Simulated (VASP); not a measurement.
# Cr (Fm-3m) in VASP: a series of runs

The runs below take Cr through single point, with PBE.

Everything below comes from runs of VASP 6.6.1. Logs are shortened: lines on timing, memory, paths and dates and some standing lists are left out, and cuts for length are marked.

### 1 The cell of the first run

Symmetry: Fm-3m, No. 225, cubic system. Conventional cell: a = 3.680 Å, b = 3.680 Å, c = 3.680 Å, α = 90.00°, β = 90.00°, γ = 90.00°. Cr (site symmetry m-3m) has 12 Cr at 2.60 Å within 3.4 Å.

### 2 Single point, PBE

File INCAR:

```
ALGO = Normal
EDIFF = 1E-6
ENCUT = 520
GGA = PE
ISIF = 2
ISMEAR = 0
LASPH = True
LCHARG = False
LREAL = False
LWAVE = False
NBANDS = 12
NELM = 100
PREC = Accurate
SIGMA = 0.15
```

File KPOINTS:

```
k-points
0
Gamma
  22 22 22
```

File POSCAR:

```
Cr
1.0
    0.0000000000      1.8400000000      1.8400000000
    1.8400000000      0.0000000000      1.8400000000
    1.8400000000      1.8400000000      0.0000000000
Cr
1
Direct
    0.0000000000      0.0000000000      0.0000000000
```

Potentials or basis: VASP PAW PBE potentials, release 64 (Cr_pv).

Run with:

```console
$ cat potpaw_PBE.64/Cr_pv/POTCAR > POTCAR
$ mpirun -np 1 vasp_std > vasp.out
```

OUTCAR:

```text
EDIFF = 1E-6
   ENCUT = 520
   GGA = PE
   ISIF = 2
   ISMEAR = 0
   LASPH = True
   LREAL = False
   NELM = 100
   PREC = Accurate

 ion  position               nearest neighbor table
   1  0.000  0.000  0.000-

  LATTYP: Found a face centered cubic cell.
 ALAT       =     3.6800000000

  Lattice vectors:

 A1 = (   0.0000000000,   1.8400000000,   1.8400000000)
 A2 = (   1.8400000000,   0.0000000000,   1.8400000000)
 A3 = (   1.8400000000,   1.8400000000,   0.0000000000)

Analysis of symmetry for initial positions (statically):
=====================================================================
 Subroutine PRICEL returns:
 Original cell was already a primitive cell.

 Routine SETGRP: Setting up the symmetry group for a
 face centered cubic supercell.

 Subroutine GETGRP returns: Found 48 space group operations
 (whereof 48 operations were pure point group operations)
 out of a pool of 48 trial point group operations.

The static configuration has the point symmetry O_h .

Analysis of symmetry for dynamics (positions and initial velocities):
=====================================================================
 Subroutine PRICEL returns:
 Original cell was already a primitive cell.

 Routine SETGRP: Setting up the symmetry group for a
 face centered cubic supercell.

 Subroutine GETGRP returns: Found 48 space group operations
 (whereof 48 operations were pure point group operations)
 out of a pool of 48 trial point group operations.

The dynamic configuration has the point symmetry O_h .

 Subroutine INISYM returns: Found 48 space group operations
 (whereof 48 operations are pure point group operations),
 and found     1 'primitive' translations

----------------------------------------------------------------------------------------

                                     Primitive cell

  volume of cell :      12.4590

  direct lattice vectors                    reciprocal lattice vectors
     0.000000000  1.840000000  1.840000000    -0.271739130  0.271739130  0.271739130
     1.840000000  0.000000000  1.840000000     0.271739130 -0.271739130  0.271739130
     1.840000000  1.840000000  0.000000000     0.271739130  0.271739130 -0.271739130

  length of vectors
     2.602152955  2.602152955  2.602152955     0.470665980  0.470665980  0.470665980

  position of ions in fractional coordinates (direct lattice)
     0.000000000  0.000000000  0.000000000

  ion indices of the primitive-cell ions
   primitive index   ion index
                 1           1

----------------------------------------------------------------------------------------

 KPOINTS: k-points

Automatic generation of k-mesh.
 Grid dimensions read from file:
 generate k-points for:   22   22   22

 Generating k-lattice:

  Cartesian coordinates                     Fractional coordinates (reciprocal lattice)
    -0.012351779  0.012351779  0.012351779     0.045454545  0.000000000  0.000000000
     0.012351779 -0.012351779  0.012351779     0.000000000  0.045454545  0.000000000
     0.012351779  0.012351779 -0.012351779     0.000000000  0.000000000  0.045454545

  Length of vectors
     0.021393908  0.021393908  0.021393908

  Shift w.r.t. Gamma in fractional coordinates (k-lattice)
     0.000000000  0.000000000  0.000000000

 Subroutine IBZKPT returns following result:
 ===========================================

 Found    328 irreducible k-points:

 Following reciprocal coordinates:
            Coordinates               Weight
  0.000000  0.000000  0.000000      1.000000
  0.045455  0.000000  0.000000      8.000000
  0.090909  0.000000  0.000000      8.000000
  0.136364  0.000000  0.000000      8.000000
  0.181818  0.000000  0.000000      8.000000
  0.227273  0.000000  0.000000      8.000000
[... 16 lines left out ...]
  0.500000  0.045455  0.000000     24.000000
 -0.454545  0.045455  0.000000     24.000000
 [... further k-points ...]
   k-points           NKPTS =    328   k-points in BZ     NKDIM =    328   number of bands    NBANDS=     12
   number of dos      NEDOS =    301   number of ions     NIONS =      1
   total plane-waves  NPLWV =   8000
   dimension x,y,z NGX =    20 NGY =   20 NGZ =   20
   dimension x,y,z NGXF=    40 NGYF=   40 NGZF=   40
   ions per type =               1
   NGX,Y,Z   is equivalent  to a cutoff of  12.78, 12.78, 12.78 a.u.
   NGXF,Y,Z  is equivalent  to a cutoff of  25.56, 25.56, 25.56 a.u.
 SYSTEM =  unknown system
   PREC   = accura    normal or accurate (medium, high low for compatibility)
   ISTART =      0    job   : 0-new  1-cont  2-samecut
   ICHARG =      2    charge: 1-file 2-atom 10-const
   ISPIN  =      1    spin polarized calculation?
   LNONCOLLINEAR =      F non collinear calculations
   LSORBIT =      F    spin-orbit coupling
   LASPH  =      T    aspherical Exc in radial PAW
   ENCUT  =  520.0 eV  38.22 Ry    6.18 a.u.   4.84  4.84  4.84*2*pi/ulx,y,z
   NELM   =    100;   NELMIN=  2; NELMDL= -5     # of ELM steps
   EDIFF  = 0.1E-05   stopping-criterion for ELM
   LREAL  =      F    real-space projection
   EDIFFG = 0.1E-04   stopping-criterion for IOM
   NSW    =      0    number of steps for IOM
   IBRION =     -1    ionic relax: 0-MD 1-quasi-New 2-CG
   NFREE  =      0    steps in history (QN), initial steepest desc. (CG)
   ISIF   =      2    stress and relaxation
   ISYM   =      2    0-nonsym 1-usesym 2-fastsym
   POTIM  = 0.5000    time-step for ionic-motion
   TEBEG  =    0.0;   TEEND  =   0.0 temperature during run
   PSTRESS=    0.0 pullay stress
   NELECT =      12.0000    total number of electrons
   NUPDOWN=      -1.0000    fix difference up-down
   EMIN   =  10.00;   EMAX   =-10.00  energy-range for DOS
   EFERMI =   0.00;   METHOD = LEGACY
   ISMEAR =     0;   SIGMA  =   0.15  broadening in eV -4-tet -1-fermi 0-gaus
   EFERMI_NEDOS =   21; number of points for ismear=-14 and -15
   IALGO  =     38    algorithm
   IMIX   =      4    mixing-type and parameters
     AMIX     =   0.40;   BMIX     =  1.00
     AMIX_MAG =   1.60;   BMIX_MAG =  1.00
  volume/ion in A,a.u.               =      12.46        84.08
  Fermi-wavevector in a.u.,A,eV,Ry     =   1.616742  3.055200 35.563658  2.613855
  Thomas-Fermi vector in A             =   2.711279
   LORBIT       =      0    0 simple, 1 ext, 2 COOP (PROOUT), +10 PAW based schemes
   GGA     = PE    functional components
   LHFCALC =     F    Hartree Fock is set to
   AEXX    =    0.0000 exact exchange contribution
   IVDW    =     0    specifies the selected vdW correction
   LEPSILON=     F    determine dielectric tensor
   LRPA    =     F    only Hartree local field effects (RPA)
 non-spin polarized calculation
 Gauss-broadening in eV      SIGMA  =   0.15
  energy-cutoff  :      520.00
  volume of cell :       12.46
 maximum number of plane-waves:       344
   NGX =  9   NGY =  9   NGZ =  9

 number of electron      11.9999991 magnetization

 Free energy of the ion-electron system (eV)
  ---------------------------------------------------
  ext. energy  EPLUGINS =         0.00000000
  ---------------------------------------------------
  free energy    TOTEN  =        -9.11288323 eV

  energy without entropy =       -9.09044634  energy(sigma->0) =       -9.10166478

 E-fermi :   9.6980     XC(G=0): -13.2264

 val. band max:        9.6937627016   @ k =  -0.4091   0.1818   0.0909
 cond. band min:       9.6980922937   @ k =   0.3182   0.0909   0.0000
 fundamental gap:      0.0043295921
 Fermi energy:         9.6980232827

 k-point     1 :       0.0000    0.0000    0.0000
  band No.  band energies     occupation
      1     -32.7548      2.00000
      2     -32.7548      2.00000
      3     -32.7548      2.00000
      4       2.3590      2.00000
      5       9.3024      1.99981
      6       9.3024      1.99981
      7       9.3024      1.99981
      8      10.9423      0.00000
      9      10.9423      0.00000
     10      17.1664      0.00000
     11      29.1913      0.00000
     12      34.5069      0.00000

 k-point     2 :       0.0455    0.0000    0.0000
  band No.  band energies     occupation
      1     -32.7699      2.00000
      2     -32.7567      2.00000
      3     -32.7567      2.00000
      4       2.4397      2.00000
      5       9.2647      1.99996
      6       9.3290      1.99950
      7       9.3290      1.99950
      8      10.9274      0.00000
      9      10.9274      0.00000
     10      17.1664      0.00000
     11      29.2121      0.00000
     12      33.7114      0.00000

 k-point     3 :       0.0909    0.0000    0.0000
  band No.  band energies     occupation
      1     -32.8138      2.00000
      2     -32.7623      2.00000
      3     -32.7623      2.00000
      4       2.6780      2.00000
      5       9.1591      2.00000
      6       9.4018      1.99478
      7       9.4018      1.99478
      8      10.8906      0.00000
      9      10.8906      0.00000
     10      17.1663      0.00000
     11      29.1942      0.00000
     12      32.2093      0.00000
[... 286 lines left out ...]
 k-point    23 :       0.5000    0.0455    0.0000
  band No.  band energies     occupation
      1     -33.4677      2.00000
      2     -32.8578      2.00000
      3     -32.8520      2.00000
      4       6.0363      2.00000
      5       9.1192      2.00000
      6       9.2410      1.99998
      7      10.2104      0.00000
      8      12.0622      0.00000
      9      12.3156      0.00000
     10      17.1540      0.00000
     11      18.5537      0.00000
     12      28.1213      0.00000

 k-point    24 :      -0.4545    0.0455    0.0000
  band No.  band energies     occupation
      1     -33.4630      2.00000
      2     -32.8598      2.00000
      3     -32.8487      2.00000
      4       6.0301      2.00000
      5       9.1328      2.00000
      6       9.2414      1.99998
      7      10.1539      0.00002
      8      11.9957      0.00000
      9      12.3300      0.00000
     10      17.1552      0.00000
     11      18.6715      0.00000
     12      28.1381      0.00000

 [... further k-points ...]
[... 5 lines left out ...]
  --------------------------------------------------------------------------------------
  -------------------------------------------------------------------------------------
  Total       -0.8193167     -0.8193167     -0.8193167      0.0000000     -0.0000000      0.0000000
  in kB     -105.3607671   -105.3607671   -105.3607671      0.0000000     -0.0000000      0.0000000
  external PRESSURE =    -105.3607671 kB  Pullay stress =       0.0000000 kB

 VOLUME and BASIS-vectors are now :
 -----------------------------------------------------------------------------
  energy-cutoff  :      520.00
  volume of cell :       12.46
      direct lattice vectors                 reciprocal lattice vectors
     0.000000000  1.840000000  1.840000000    -0.271739130  0.271739130  0.271739130
     1.840000000  0.000000000  1.840000000     0.271739130 -0.271739130  0.271739130
     1.840000000  1.840000000  0.000000000     0.271739130  0.271739130 -0.271739130

 POSITION                                       TOTAL-FORCE (eV/Angst)
 -----------------------------------------------------------------------------------
      0.00000      0.00000      0.00000        -0.000000      0.000000      0.000000
 -----------------------------------------------------------------------------------
    total drift:                                0.000000      0.000000      0.000000

  FREE ENERGIE OF THE ION-ELECTRON SYSTEM (eV)
  ---------------------------------------------------
  free  energy   TOTEN  =        -9.1128832297 eV

  energy  without entropy=       -9.0904463369  energy(sigma->0) =       -9.10166478
```

It took 57 s on 1 thread of Intel Xeon 8259CL, shared host; peak memory 0.16 GiB.

Results:

```yaml
Free_energy: -9.1129 eV
Pressure: -10.5 GPa
Band_gap_on_the_k_mesh: zero (band 6 reaches 12.03 eV, above the bottom of band 7 at 9.30 eV)
```

Caveat: the run has no spin polarisation. Spin polarisation is off, so any magnetic state and its effect on volume and gap are missing.

### 3 Single point, PBE

File INCAR:

```
PREC = Accurate
ENCUT = 520
EDIFF = 1E-6
ISMEAR = 0
SIGMA = 0.15
LREAL = False
LASPH = True
NELM = 80
ALGO = Normal
ISIF = 2
LWAVE = False
LCHARG = False
GGA = PE
NBANDS = 12
```

File KPOINTS:

```
regular mesh
0
Gamma
  24 24 24
```

POSCAR is that of step 2.

Potentials or basis: VASP PAW PBE potentials, release 64 (Cr_pv).

Run with:

```console
$ cat potpaw_PBE.64/Cr_pv/POTCAR > POTCAR
$ mpirun -np 1 vasp_std > vasp.out
```

It took 72 s on 1 thread of Intel Xeon 8259CL, shared host; peak memory 0.17 GiB.

It converged, with:

| Item | Value |
| --- | --- |
| Free energy | -9.1130 eV |
| Pressure | -10.5 GPa |
| Band gap on the k mesh | zero (band 6 reaches 12.03 eV, above the bottom of band 7 at 9.30 eV) |

Levels at points of the mesh, in eV from the Fermi level:
```
           k point  band 2  band 3  band 4  band 5  band 6  band 7  band 8  band 9  band 10  band 11
(0.00, 0.00, 0.00)  -42.45  -42.45   -7.34   -0.40   -0.40   -0.40    1.24    1.24     7.47    19.49
(0.50, 0.00, 0.00)  -42.55  -42.55   -3.72   -0.50   -0.50    0.73    2.36    2.36     7.46     8.82
(0.50, 0.50, 0.00)  -42.71  -42.71   -3.85   -3.05    2.33    2.65    2.65    3.49     7.46    11.76
```

Caveat: the run has no spin polarisation. Spin polarisation is off, so any magnetic state and its effect on volume and gap are missing.
